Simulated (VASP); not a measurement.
# Ir (Fm-3m) in VASP: single point with r2SCAN

Aim: the single point of Ir with r2SCAN.

All numbers are computed with VASP 6.6.1; they aren't measurements. Logs are shortened: lines on timing, memory, paths and dates and some standing lists are left out, and cuts for length are marked.

**1. The cell of the first run**

Symmetry: Fm-3m, No. 225, cubic system. The conventional cell has a = 3.845 Å, b = 3.845 Å, c = 3.845 Å, α = 90.00°, β = 90.00°, γ = 90.00°. Within 3.6 Å of Ir (site symmetry m-3m) lie 12 Ir at 2.72 Å.

**2. Single point, r2SCAN**

POSCAR

```
Ir
1.0
    0.0000000000      1.9225500407      1.9225500407
    1.9225500407      0.0000000000      1.9225500407
    1.9225500407      1.9225500407      0.0000000000
Ir
1
Direct
    0.0000000000      0.0000000000      0.0000000000
```

INCAR.step1

```
SYSTEM = Ir
PREC = Accurate
ENCUT = 620
ISMEAR = -1
SIGMA = 0.1
LREAL = .FALSE.
LASPH = .TRUE.
NELM = 120
NBANDS = 14
GGA = PE
ALGO = Normal
EDIFF = 1E-5
LWAVE = .TRUE.
LCHARG = .FALSE.
GGA_COMPAT = .FALSE.
```

INCAR.step2

```
SYSTEM = Ir
PREC = Accurate
ENCUT = 620
EDIFF = 1E-6
ISMEAR = -1
SIGMA = 0.1
LREAL = .FALSE.
LASPH = .TRUE.
NELM = 120
ALGO = Normal
ISIF = 2
LWAVE = .FALSE.
LCHARG = .FALSE.
METAGGA = R2SCAN
LMIXTAU = .TRUE.
NBANDS = 14
ISTART = 1
GGA_COMPAT = .FALSE.
```

KPOINTS

```
regular mesh
0
G
  24 24 24
  0 0 0
```

Potentials or basis: VASP PAW PBE potentials, release 64 (Ir_sv_GW).

Started as:

```
> cat potpaw_PBE.64/Ir_sv_GW/POTCAR > POTCAR
> cp INCAR.step1 INCAR
> mpirun -np 1 vasp_std > vasp.out
> cp INCAR.step2 INCAR
> mpirun -np 1 vasp_std > vasp.out
```

OUTCAR:

```text
SYSTEM = Ir
   PREC = Accurate
   ENCUT = 620
   EDIFF = 1E-6
   ISMEAR = -1
   LREAL = .FALSE.
   LASPH = .TRUE.
   NELM = 120
   ISIF = 2
   METAGGA = R2SCAN
   ISTART = 1

 ion  position               nearest neighbor table
   1  0.000  0.000  0.000-

  LATTYP: Found a face centered cubic cell.
 ALAT       =     3.8451000814

  Lattice vectors:

 A1 = (   0.0000000000,   1.9225500407,   1.9225500407)
 A2 = (   1.9225500407,   0.0000000000,   1.9225500407)
 A3 = (   1.9225500407,   1.9225500407,   0.0000000000)

Analysis of symmetry for initial positions (statically):
=====================================================================
 Subroutine PRICEL returns:
 Original cell was already a primitive cell.

 Routine SETGRP: Setting up the symmetry group for a
 face centered cubic supercell.

 Subroutine GETGRP returns: Found 48 space group operations
 (whereof 48 operations were pure point group operations)
 out of a pool of 48 trial point group operations.

The static configuration has the point symmetry O_h .

Analysis of symmetry for dynamics (positions and initial velocities):
=====================================================================
 Subroutine PRICEL returns:
 Original cell was already a primitive cell.

 Routine SETGRP: Setting up the symmetry group for a
 face centered cubic supercell.

 Subroutine GETGRP returns: Found 48 space group operations
 (whereof 48 operations were pure point group operations)
 out of a pool of 48 trial point group operations.

The dynamic configuration has the point symmetry O_h .

 Subroutine INISYM returns: Found 48 space group operations
 (whereof 48 operations are pure point group operations),
 and found     1 'primitive' translations

----------------------------------------------------------------------------------------

                                     Primitive cell

  volume of cell :      14.2123

  direct lattice vectors                    reciprocal lattice vectors
     0.000000000  1.922550041  1.922550041    -0.260071254  0.260071254  0.260071254
     1.922550041  0.000000000  1.922550041     0.260071254 -0.260071254  0.260071254
     1.922550041  1.922550041  0.000000000     0.260071254  0.260071254 -0.260071254

  length of vectors
     2.718896342  2.718896342  2.718896342     0.450456626  0.450456626  0.450456626

  position of ions in fractional coordinates (direct lattice)
     0.000000000  0.000000000  0.000000000

  ion indices of the primitive-cell ions
   primitive index   ion index
                 1           1

----------------------------------------------------------------------------------------

 KPOINTS: regular mesh

Automatic generation of k-mesh.
 Grid dimensions read from file:
 generate k-points for:   24   24   24

 Generating k-lattice:

  Cartesian coordinates                     Fractional coordinates (reciprocal lattice)
    -0.010836302  0.010836302  0.010836302     0.041666667  0.000000000  0.000000000
     0.010836302 -0.010836302  0.010836302     0.000000000  0.041666667  0.000000000
     0.010836302  0.010836302 -0.010836302     0.000000000  0.000000000  0.041666667

  Length of vectors
     0.018769026  0.018769026  0.018769026

  Shift w.r.t. Gamma in fractional coordinates (k-lattice)
     0.000000000  0.000000000  0.000000000

 Subroutine IBZKPT returns following result:
 ===========================================

 Found    413 irreducible k-points:

 Following reciprocal coordinates:
            Coordinates               Weight
  0.000000  0.000000  0.000000      1.000000
  0.041667  0.000000  0.000000      8.000000
  0.083333  0.000000  0.000000      8.000000
  0.125000  0.000000  0.000000      8.000000
  0.166667  0.000000  0.000000      8.000000
  0.208333  0.000000  0.000000      8.000000
[... 16 lines left out ...]
  0.416667  0.041667  0.000000     24.000000
  0.458333  0.041667  0.000000     24.000000
 [... further k-points ...]
   k-points           NKPTS =    413   k-points in BZ     NKDIM =    413   number of bands    NBANDS=     14
   number of dos      NEDOS =    301   number of ions     NIONS =      1
   total plane-waves  NPLWV =  13824
   dimension x,y,z NGX =    24 NGY =   24 NGZ =   24
   dimension x,y,z NGXF=    48 NGYF=   48 NGZF=   48
   ions per type =               1
   NGX,Y,Z   is equivalent  to a cutoff of  14.67, 14.67, 14.67 a.u.
   NGXF,Y,Z  is equivalent  to a cutoff of  29.35, 29.35, 29.35 a.u.
 SYSTEM =  Ir
   PREC   = accura    normal or accurate (medium, high low for compatibility)
   ISTART =      1    job   : 0-new  1-cont  2-samecut
   ICHARG =      0    charge: 1-file 2-atom 10-const
   ISPIN  =      1    spin polarized calculation?
   LNONCOLLINEAR =      F non collinear calculations
   LSORBIT =      F    spin-orbit coupling
   LASPH  =      T    aspherical Exc in radial PAW
   ENCUT  =  620.0 eV  45.57 Ry    6.75 a.u.   5.52  5.52  5.52*2*pi/ulx,y,z
   NELM   =    120;   NELMIN=  2; NELMDL=  0     # of ELM steps
   EDIFF  = 0.1E-05   stopping-criterion for ELM
   LREAL  =      F    real-space projection
   EDIFFG = 0.1E-04   stopping-criterion for IOM
   NSW    =      0    number of steps for IOM
   IBRION =     -1    ionic relax: 0-MD 1-quasi-New 2-CG
   NFREE  =      0    steps in history (QN), initial steepest desc. (CG)
   ISIF   =      2    stress and relaxation
   ISYM   =      2    0-nonsym 1-usesym 2-fastsym
   POTIM  = 0.5000    time-step for ionic-motion
   TEBEG  =    0.0;   TEEND  =   0.0 temperature during run
   PSTRESS=    0.0 pullay stress
   NELECT =      17.0000    total number of electrons
   NUPDOWN=      -1.0000    fix difference up-down
   EMIN   =  10.00;   EMAX   =-10.00  energy-range for DOS
   EFERMI =   0.00;   METHOD = LEGACY
   ISMEAR =    -1;   SIGMA  =   0.10  broadening in eV -4-tet -1-fermi 0-gaus
   EFERMI_NEDOS =   21; number of points for ismear=-14 and -15
   IALGO  =     38    algorithm
   IMIX   =      4    mixing-type and parameters
     AMIX     =   0.40;   BMIX     =  1.00
     AMIX_MAG =   1.60;   BMIX_MAG =  1.00
  volume/ion in A,a.u.               =      14.21        95.91
  Fermi-wavevector in a.u.,A,eV,Ry     =   1.737815  3.283994 41.089597  3.020000
  Thomas-Fermi vector in A             =   2.810966
   LORBIT       =      0    0 simple, 1 ext, 2 COOP (PROOUT), +10 PAW based schemes
   METAGGA = R2SCAN    functional components
   LHFCALC =     F    Hartree Fock is set to
   AEXX    =    0.0000 exact exchange contribution
   IVDW    =     0    specifies the selected vdW correction
   LEPSILON=     F    determine dielectric tensor
   LRPA    =     F    only Hartree local field effects (RPA)
 non-spin polarized calculation
  energy-cutoff  :      620.00
  volume of cell :       14.21
 maximum number of plane-waves:       531
 NGX is ok and might be reduce to    24

 number of electron      17.0000000 magnetization

 Free energy of the ion-electron system (eV)
  ---------------------------------------------------
  ext. energy  EPLUGINS =         0.00000000
  ---------------------------------------------------
  free energy    TOTEN  =       -52.92239114 eV

  energy without entropy =      -52.89307305  energy(sigma->0) =      -52.90773210

 E-fermi :  12.5634     XC(G=0): -15.8643

 val. band max:       12.5503956100   @ k =   0.2917   0.2917   0.0000
 cond. band min:      12.5648216556   @ k =   0.4583   0.2083   0.0833
 fundamental gap:      0.0144260456
 Fermi energy:        12.5634066219

 k-point     1 :       0.0000    0.0000    0.0000
  band No.  band energies     occupation
      1     -82.4688      2.00000
      2     -38.2666      2.00000
      3     -38.2666      2.00000
      4     -38.2666      2.00000
      5       1.1226      2.00000
      6       8.6059      2.00000
      7       8.6059      2.00000
      8       8.6059      2.00000
      9      11.2945      1.99999
     10      11.2945      1.99999
     11      26.8528      0.00000
     12      32.6252      0.00000
     13      32.6252      0.00000
     14      32.6252      0.00000

 k-point     2 :       0.0417    0.0000    0.0000
  band No.  band energies     occupation
      1     -82.4676      2.00000
      2     -38.2814      2.00000
      3     -38.2686      2.00000
      4     -38.2686      2.00000
      5       1.2038      2.00000
      6       8.5612      2.00000
      7       8.6411      2.00000
      8       8.6411      2.00000
      9      11.2710      2.00000
     10      11.2710      2.00000
     11      26.9941      0.00000
     12      32.2477      0.00000
     13      32.7599      0.00000
     14      32.7599      0.00000

 k-point     3 :       0.0833    0.0000    0.0000
  band No.  band energies     occupation
      1     -82.4639      2.00000
      2     -38.3245      2.00000
      3     -38.2745      2.00000
      4     -38.2745      2.00000
      5       1.4428      2.00000
      6       8.4382      2.00000
      7       8.7392      2.00000
      8       8.7392      2.00000
      9      11.2113      2.00000
     10      11.2113      2.00000
     11      27.3993      0.00000
     12      31.3554      0.00000
     13      33.1578      0.00000
     14      33.1578      0.00000
[... 324 lines left out ...]
 k-point    23 :       0.4167    0.0417    0.0000
  band No.  band energies     occupation
      1     -82.4011      2.00000
      2     -39.0221      2.00000
      3     -38.3810      2.00000
      4     -38.3767      2.00000
      5       4.2991      2.00000
      6       8.5055      2.00000
      7       8.6549      2.00000
      8      10.2687      2.00000
      9      13.1145      0.00805
     10      13.2210      0.00278
     11      22.0698      0.00000
     12      27.3041      0.00000
     13      33.2067      0.00000
     14      33.8822      0.00000

 k-point    24 :       0.4583    0.0417    0.0000
  band No.  band energies     occupation
      1     -82.3967      2.00000
      2     -39.0697      2.00000
      3     -38.3862      2.00000
      4     -38.3857      2.00000
      5       4.2998      2.00000
      6       8.4230      2.00000
      7       8.5639      2.00000
      8      11.0405      2.00000
      9      13.4502      0.00028
     10      13.5883      0.00007
     11      20.8926      0.00000
     12      26.9273      0.00000
     13      32.6629      0.00000
     14      33.0207      0.00000

 [... further k-points ...]

------------------------ aborting loop because EDIFF is reached ----------------------------------------

  FORCE on cell =-STRESS in cart. coord.  units (eV):
  Direction    XX          YY          ZZ          XY          YZ          ZX
  --------------------------------------------------------------------------------------
  -------------------------------------------------------------------------------------
  Total       -0.0819035     -0.0819035     -0.0819035      0.0000000      0.0000000      0.0000000
  in kB       -9.2331530     -9.2331530     -9.2331530      0.0000000      0.0000000      0.0000000
  external PRESSURE =      -9.2331530 kB  Pullay stress =       0.0000000 kB

 VOLUME and BASIS-vectors are now :
 -----------------------------------------------------------------------------
  energy-cutoff  :      620.00
  volume of cell :       14.21
      direct lattice vectors                 reciprocal lattice vectors
     0.000000000  1.922550041  1.922550041    -0.260071254  0.260071254  0.260071254
     1.922550041  0.000000000  1.922550041     0.260071254 -0.260071254  0.260071254
     1.922550041  1.922550041  0.000000000     0.260071254  0.260071254 -0.260071254

 POSITION                                       TOTAL-FORCE (eV/Angst)
 -----------------------------------------------------------------------------------
      0.00000      0.00000      0.00000         0.000000      0.000000      0.000000
 -----------------------------------------------------------------------------------
    total drift:                               -0.000000      0.000000      0.000000

  FREE ENERGIE OF THE ION-ELECTRON SYSTEM (eV)
  ---------------------------------------------------
  free  energy   TOTEN  =       -52.9223911406 eV

  energy  without entropy=      -52.8930730543  energy(sigma->0) =      -52.90773210
```

Wall time 6.6 min (1 thread of AMD EPYC 7R13 (Zen 3), shared host); peak memory 0.21 GiB.

What came out:

```yaml
Free_energy: -52.9224 eV
Pressure: -0.9 GPa
Band_gap_on_the_k_mesh: zero (an odd number of electrons rules out a gap without spin polarisation)
```

Caveat: the PAW data sets were made with another functional, which shifts forces and pressure a little; spin-orbit coupling is left out, which moves the levels of the heavy elements.
